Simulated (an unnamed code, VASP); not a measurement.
Sc2Si3Se in VASP and in the unnamed code

```
CELL_PARAMETERS angstrom
5.20103 0.00000 0.00000
-2.60051 4.50422 0.00000
0.00000 0.00000 4.83250
ATOMIC_POSITIONS crystal
Sc 0.66667 0.33333 0.00000
Sc 0.33333 0.66667 0.00000
Si 0.00000 0.50000 0.50000
Si 0.50000 0.00000 0.50000
Si 0.50000 0.50000 0.50000
Se 0.00000 0.00000 0.00000
```

Change from the starting cell: species swapped into the NaSn2Pd3 type (P6mm, No. 183).

Alike in both runs: functional PBE; k mesh 12 × 12 × 8; occupations gaussian, width 0.1 eV; no spin polarisation.

The unnamed code relaxed the structure, and its values are those at the end. VASP's run is a single point on that final structure, the one shown.

|  | VASP | unnamed code |
| --- | --- | --- |
| version | VASP 6.6.1 | unnamed code |
| potentials or method | VASP PAW PBE potentials, release 64 (Sc_sv, Si, Se) | scalar-relativistic, plane waves, PAW |
| plane-wave cutoff (eV) | 520 | 420 |
| valence electrons in the cell | 40 | 50 |

```tsv
	VASP	unnamed code	unnamed code less VASP
gap on the k mesh at the Fermi level (eV)	none	none	-
pressure (GPa)	0.1	0.0	-0.12
```

A gap of «none» marks a metal or a gap that the smearing closes. VASP's potentials hold 40 valence electrons a cell and the unnamed code's 50, so a difference there can come from the potentials and not from the codes.

Cost of the runs:

- unnamed code: 202 s of wall time on 1 thread of an AMD EPYC 7571, started by `dft run input.yaml --threads 1 --pin off --max-ram 2560MiB --backend cpu --events-out ev --progress --plain --runs-dir out`.

Each time is that of a single run on a host shared with other jobs, which can slow it. The unnamed code's time covers its whole relaxation, of 4 steps. The unnamed code was a development build. These times show the scale of the cost.
